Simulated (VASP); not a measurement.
# Nb in VASP: notebook

The runs below take Nb through electric field gradients, with PBEsol.

All numbers are computed with VASP 6.6.1; they aren't measurements. Logs are shortened: lines on timing, memory, paths and dates and some standing lists are left out, and cuts for length are marked.

## 1. The cell of the first run

It takes space group I4/mmm (No. 139, tetragonal). The conventional cell has a = 2.991 Å, b = 2.991 Å, c = 4.145 Å, α = 90.00°, β = 90.00°, γ = 90.00°. Within 3.9 Å of Nb (site symmetry 4/mmm) lie 12 Nb at 2.96 to 2.99 Å.

## 2. Electric field gradients, PBEsol (zz strain of -2 %)

INCAR reads:

```
PREC = Accurate ; ENCUT = 400
EDIFF = 1E-8 ; ISMEAR = -1
SIGMA = 0.08 ; LREAL = False
LASPH = True ; NELM = 120
ALGO = Normal ; ISIF = 2
LWAVE = False ; LCHARG = False
GGA = PS ; LEFG = True
NBANDS = 12 ; GGA_COMPAT = False
```

KPOINTS reads:

```
Automatic mesh
0
Gamma
  13 13 13
```

POSCAR reads:

```
Nb
1.0
    0.0000000000      2.1150000000      2.0727000000
    2.1150000000      0.0000000000      2.0727000000
    2.1150000000      2.1150000000      0.0000000000
Nb
1
Direct
    0.0000000000      0.0000000000      0.0000000000
```

Potentials or basis: VASP PAW PBE potentials, release 64 (Nb_sv).

Started as:

```
$ cat potpaw_PBE.64/Nb_sv/POTCAR > POTCAR
$ mpirun -np 1 vasp_std > vasp.out
```

OUTCAR:

```text
PREC = Accurate
   ENCUT = 400
   EDIFF = 1E-8
   ISMEAR = -1
   LREAL = False
   LASPH = True
   NELM = 120
   ISIF = 2
   GGA = PS

 ion  position               nearest neighbor table
   1  0.000  0.000  0.000-

  LATTYP: Found a body centered tetragonal cell.
 ALAT       =     2.9910616844
 C/A-ratio  =     1.3859292911

  Lattice vectors:

 A1 = (   0.0000000000,  -2.1150000000,  -2.0727000000)
 A2 = (   0.0000000000,   2.1150000000,  -2.0727000000)
 A3 = (   2.1150000000,   0.0000000000,   2.0727000000)

Analysis of symmetry for initial positions (statically):
=====================================================================
 Subroutine PRICEL returns:
 Original cell was already a primitive cell.

 Routine SETGRP: Setting up the symmetry group for a
 body centered tetragonal supercell.

 Subroutine GETGRP returns: Found 16 space group operations
 (whereof 16 operations were pure point group operations)
 out of a pool of 16 trial point group operations.

The static configuration has the point symmetry D_4h.

Analysis of symmetry for dynamics (positions and initial velocities):
=====================================================================
 Subroutine PRICEL returns:
 Original cell was already a primitive cell.

 Routine SETGRP: Setting up the symmetry group for a
 body centered tetragonal supercell.

 Subroutine GETGRP returns: Found 16 space group operations
 (whereof 16 operations were pure point group operations)
 out of a pool of 16 trial point group operations.

The dynamic configuration has the point symmetry D_4h.

 Subroutine INISYM returns: Found 16 space group operations
 (whereof 16 operations are pure point group operations),
 and found     1 'primitive' translations

----------------------------------------------------------------------------------------

                                     Primitive cell

  volume of cell :      18.5433

  direct lattice vectors                    reciprocal lattice vectors
     0.000000000  2.115000000  2.072700000    -0.236406619  0.236406619  0.241231244
     2.115000000  0.000000000  2.072700000     0.236406619 -0.236406619  0.241231244
     2.115000000  2.115000000  0.000000000     0.236406619  0.236406619 -0.241231244

  length of vectors
     2.961302127  2.961302127  2.991061684     0.412272595  0.412272595  0.412272595

  position of ions in fractional coordinates (direct lattice)
     0.000000000  0.000000000  0.000000000

  ion indices of the primitive-cell ions
   primitive index   ion index
                 1           1

----------------------------------------------------------------------------------------

 KPOINTS: Automatic mesh

Automatic generation of k-mesh.
 Grid dimensions read from file:
 generate k-points for:   13   13   13

 Generating k-lattice:

  Cartesian coordinates                     Fractional coordinates (reciprocal lattice)
    -0.018185125  0.018185125  0.018556250     0.076923077  0.000000000  0.000000000
     0.018185125 -0.018185125  0.018556250     0.000000000  0.076923077  0.000000000
     0.018185125  0.018185125 -0.018556250     0.000000000  0.000000000  0.076923077

  Length of vectors
     0.031713277  0.031713277  0.031713277

  Shift w.r.t. Gamma in fractional coordinates (k-lattice)
     0.000000000  0.000000000  0.000000000

 Subroutine IBZKPT returns following result:
 ===========================================

 Found    196 irreducible k-points:

 Following reciprocal coordinates:
            Coordinates               Weight
  0.000000  0.000000  0.000000      1.000000
  0.076923 -0.000000  0.000000      8.000000
  0.153846 -0.000000  0.000000      8.000000
  0.230769 -0.000000  0.000000      8.000000
  0.307692 -0.000000  0.000000      8.000000
  0.384615  0.000000  0.000000      8.000000
[... 16 lines left out ...]
  0.384615  0.153846  0.000000      8.000000
  0.461538  0.153846  0.000000      8.000000
 [... further k-points ...]
   k-points           NKPTS =    196   k-points in BZ     NKDIM =    196   number of bands    NBANDS=     12
   number of dos      NEDOS =    301   number of ions     NIONS =      1
   total plane-waves  NPLWV =   8000
   dimension x,y,z NGX =    20 NGY =   20 NGZ =   20
   dimension x,y,z NGXF=    40 NGYF=   40 NGZF=   40
   ions per type =               1
   NGX,Y,Z   is equivalent  to a cutoff of  11.23, 11.23, 11.12 a.u.
   NGXF,Y,Z  is equivalent  to a cutoff of  22.46, 22.46, 22.23 a.u.
 SYSTEM =  unknown system
   PREC   = accura    normal or accurate (medium, high low for compatibility)
   ISTART =      0    job   : 0-new  1-cont  2-samecut
   ICHARG =      2    charge: 1-file 2-atom 10-const
   ISPIN  =      1    spin polarized calculation?
   LNONCOLLINEAR =      F non collinear calculations
   LSORBIT =      F    spin-orbit coupling
   LASPH  =      T    aspherical Exc in radial PAW
   ENCUT  =  400.0 eV  29.40 Ry    5.42 a.u.   4.83  4.83  4.88*2*pi/ulx,y,z
   NELM   =    120;   NELMIN=  2; NELMDL= -5     # of ELM steps
   EDIFF  = 0.1E-07   stopping-criterion for ELM
   LREAL  =      F    real-space projection
   EDIFFG = 0.1E-06   stopping-criterion for IOM
   NSW    =      0    number of steps for IOM
   IBRION =     -1    ionic relax: 0-MD 1-quasi-New 2-CG
   NFREE  =      0    steps in history (QN), initial steepest desc. (CG)
   ISIF   =      2    stress and relaxation
   ISYM   =      2    0-nonsym 1-usesym 2-fastsym
   POTIM  = 0.5000    time-step for ionic-motion
   TEBEG  =    0.0;   TEEND  =   0.0 temperature during run
   PSTRESS=    0.0 pullay stress
   NELECT =      13.0000    total number of electrons
   NUPDOWN=      -1.0000    fix difference up-down
   EMIN   =  10.00;   EMAX   =-10.00  energy-range for DOS
   EFERMI =   0.00;   METHOD = LEGACY
   ISMEAR =    -1;   SIGMA  =   0.08  broadening in eV -4-tet -1-fermi 0-gaus
   EFERMI_NEDOS =   21; number of points for ismear=-14 and -15
   IALGO  =     38    algorithm
   IMIX   =      4    mixing-type and parameters
     AMIX     =   0.40;   BMIX     =  1.00
     AMIX_MAG =   1.60;   BMIX_MAG =  1.00
  volume/ion in A,a.u.               =      18.54       125.14
  Fermi-wavevector in a.u.,A,eV,Ry     =   1.454321  2.748268 28.776989  2.115049
  Thomas-Fermi vector in A             =   2.571485
   LORBIT       =      0    0 simple, 1 ext, 2 COOP (PROOUT), +10 PAW based schemes
   GGA     = PS    functional components
   LHFCALC =     F    Hartree Fock is set to
   AEXX    =    0.0000 exact exchange contribution
   IVDW    =     0    specifies the selected vdW correction
   LEPSILON=     F    determine dielectric tensor
   LRPA    =     F    only Hartree local field effects (RPA)
 non-spin polarized calculation
  energy-cutoff  :      400.00
  volume of cell :       18.54
 maximum number of plane-waves:       344
   NGX =  9   NGY =  9   NGZ =  9

 number of electron      12.9999998 magnetization

 Free energy of the ion-electron system (eV)
  ---------------------------------------------------
  ext. energy  EPLUGINS =         0.00000000
  ---------------------------------------------------
  free energy    TOTEN  =       -10.61379024 eV

  energy without entropy =      -10.58124093  energy(sigma->0) =      -10.59751558

 E-fermi :  10.9846     XC(G=0): -12.4813

 val. band max:       10.9771058174   @ k =  -0.1538   0.3077   0.2308
 cond. band min:      10.9850586665   @ k =  -0.3077   0.0000   0.0769
 fundamental gap:      0.0079528491
 Fermi energy:        10.9846326595

 k-point     1 :       0.0000    0.0000    0.0000
  band No.  band energies     occupation
      1     -43.6705      2.00000
      2     -19.0608      2.00000
      3     -19.0608      2.00000
      4     -19.0602      2.00000
      5       4.7434      2.00000
      6      11.0249      0.75334
      7      11.0249      0.75334
      8      11.2607      0.06147
      9      13.5778      0.00000
     10      13.8899      0.00000
     11      22.8540      0.00000
     12      27.4374      0.00000

 k-point     2 :       0.0769   -0.0000    0.0000
  band No.  band energies     occupation
      1     -43.6590      2.00000
      2     -19.1369      2.00000
      3     -19.0712      2.00000
      4     -19.0688      2.00000
      5       4.9663      2.00000
      6      10.9051      1.45979
      7      11.1256      0.29306
      8      11.3107      0.03338
      9      13.4967      0.00000
     10      13.7909      0.00000
     11      23.3009      0.00000
     12      26.7362      0.00000

 k-point     3 :       0.1538   -0.0000    0.0000
  band No.  band energies     occupation
      1     -43.6269      2.00000
      2     -19.3447      2.00000
      3     -19.0999      2.00000
      4     -19.0920      2.00000
      5       5.5775      2.00000
      6      10.5482      1.99149
      7      11.3354      0.02464
      8      11.5177      0.00255
      9      13.3935      0.00000
     10      13.6244      0.00000
     11      24.2737      0.00000
     12      25.4775      0.00000

 k-point     4 :       0.2308   -0.0000    0.0000
  band No.  band energies     occupation
      1     -43.5813      2.00000
      2     -19.6297      2.00000
      3     -19.1400      2.00000
      4     -19.1244      2.00000
      5       6.3739      2.00000
      6      10.2975      1.99963
      7      11.3859      0.01318
      8      11.6138      0.00077
      9      13.6244      0.00000
     10      13.7402      0.00000
     11      23.6145      0.00000
     12      26.0958      0.00000

 k-point     5 :       0.3077   -0.0000    0.0000
  band No.  band energies     occupation
      1     -43.5324      2.00000
      2     -19.9231      2.00000
      3     -19.1823      2.00000
      4     -19.1585      2.00000
      5       6.9647      2.00000
      6      10.5784      1.98761
      7      11.1866      0.14828
      8      11.4453      0.00630
      9      14.3091      0.00000
     10      14.3165      0.00000
     11      22.5863      0.00000
     12      25.9531      0.00000
[... 228 lines left out ...]
      1     -43.5751      2.00000
      2     -19.5259      2.00000
      3     -19.2143      2.00000
      4     -19.1995      2.00000
      5       6.5170      2.00000
      6       9.7457      2.00000
      7      11.7651      0.00012
      8      12.0282      0.00000
      9      12.6760      0.00000
     10      14.2221      0.00000
     11      25.6579      0.00000
     12      26.3962      0.00000

 k-point    22 :       0.3077    0.1538    0.0000
  band No.  band energies     occupation
      1     -43.5314      2.00000
      2     -19.7710      2.00000
      3     -19.2609      2.00000
      4     -19.2397      2.00000
      5       7.2349      2.00000
      6       9.5247      2.00000
      7      11.2429      0.07619
      8      12.0603      0.00000
      9      13.5906      0.00000
     10      14.7541      0.00000
     11      24.4830      0.00000
     12      27.1007      0.00000

 k-point    23 :       0.3846    0.1538    0.0000
  band No.  band energies     occupation
      1     -43.4889      2.00000
      2     -19.9993      2.00000
      3     -19.2938      2.00000
      4     -19.2931      2.00000
      5       7.6642      2.00000
      6       9.7642      2.00000
      7      10.8499      1.68698
      8      11.8620      0.00003
      9      14.8624      0.00000
     10      15.4502      0.00000
     11      23.2602      0.00000
     12      25.8202      0.00000

 k-point    24 :       0.4615    0.1538    0.0000
  band No.  band energies     occupation
      1     -43.4576      2.00000
      2     -20.1597      2.00000
      3     -19.3496      2.00000
      4     -19.3059      2.00000
      5       7.7580      2.00000
      6       9.9994      1.99999
      7      11.0517      0.60364
      8      11.6256      0.00066
      9      15.8870      0.00000
     10      16.2391      0.00000
     11      21.8879      0.00000
     12      24.6848      0.00000

 [... further k-points ...]
[... 5 lines left out ...]
  --------------------------------------------------------------------------------------
  -------------------------------------------------------------------------------------
  Total       -0.2927937     -0.2927937     -0.9587111      0.0000000      0.0000000      0.0000000
  in kB      -25.2979420    -25.2979420    -82.8344825      0.0000000      0.0000000      0.0000000
  external PRESSURE =     -44.4767888 kB  Pullay stress =       0.0000000 kB

 VOLUME and BASIS-vectors are now :
 -----------------------------------------------------------------------------
  energy-cutoff  :      400.00
  volume of cell :       18.54
      direct lattice vectors                 reciprocal lattice vectors
     0.000000000  2.115000000  2.072700000    -0.236406619  0.236406619  0.241231244
     2.115000000  0.000000000  2.072700000     0.236406619 -0.236406619  0.241231244
     2.115000000  2.115000000  0.000000000     0.236406619  0.236406619 -0.241231244

 POSITION                                       TOTAL-FORCE (eV/Angst)
 -----------------------------------------------------------------------------------
      0.00000      0.00000      0.00000         0.000000      0.000000     -0.000000
 -----------------------------------------------------------------------------------
    total drift:                                0.000000     -0.000000     -0.000000

  FREE ENERGIE OF THE ION-ELECTRON SYSTEM (eV)
  ---------------------------------------------------
  free  energy   TOTEN  =       -10.6137902359 eV

  energy  without entropy=      -10.5812409284  energy(sigma->0) =      -10.59751558

 Electric field gradients (V/A^2)
---------------------------------------------------------------------
 ion       V_xx      V_yy      V_zz      V_xy      V_xz      V_yz
---------------------------------------------------------------------
   1      -6.579    -6.579    13.157    -0.000     0.000     0.000
---------------------------------------------------------------------

 Electric field gradients after diagonalization (V/A^2)
 (convention: |V_zz| > |V_xx| > |V_yy|)
----------------------------------------------------------------------
 ion       V_xx      V_yy      V_zz     asymmetry (V_yy - V_xx)/ V_zz
----------------------------------------------------------------------
   1      -6.579    -6.578    13.157       0.000
----------------------------------------------------------------------

           NMR quadrupolar parameters

 Cq : quadrupolar parameter    Cq=e*Q*V_zz/h
 eta: asymmetry parameters     (V_yy - V_xx)/ V_zz
 Q  : nuclear electric quadrupole moment in mb (millibarn)
----------------------------------------------------------------------
 ion       Cq(MHz)       eta       Q (mb)
----------------------------------------------------------------------
   1       0.032       0.000       1.000
----------------------------------------------------------------------
```

Wall time 34 s (1 thread of Intel Xeon 8481C, shared host); peak memory 0.14 GiB.

Results:

* Free energy: -10.6138 eV
* Pressure: -4.4 GPa
* Band gap on the k mesh: zero (an odd number of electrons rules out a gap without spin polarisation)
* Largest electric field gradient by atom: Nb +13.2 V/Å²

Electric field gradients, principal values (V/Å²):
| atom | least | middle | greatest (by size) |
| --- | --- | --- | --- |
| 1 Nb | -6.578 | -6.579 | 13.157 |

Caveat: the cell differs from its parent crystal (zz strain of -2 %); the stress differs along the axes, from -8 to -3 GPa; without QUAD_EFG the Cq values of the log hold for a quadrupole moment of 1 mb, not for the nuclei; the PAW data sets were made with another functional, which shifts forces and pressure a little.

[end of part 1 of 3]
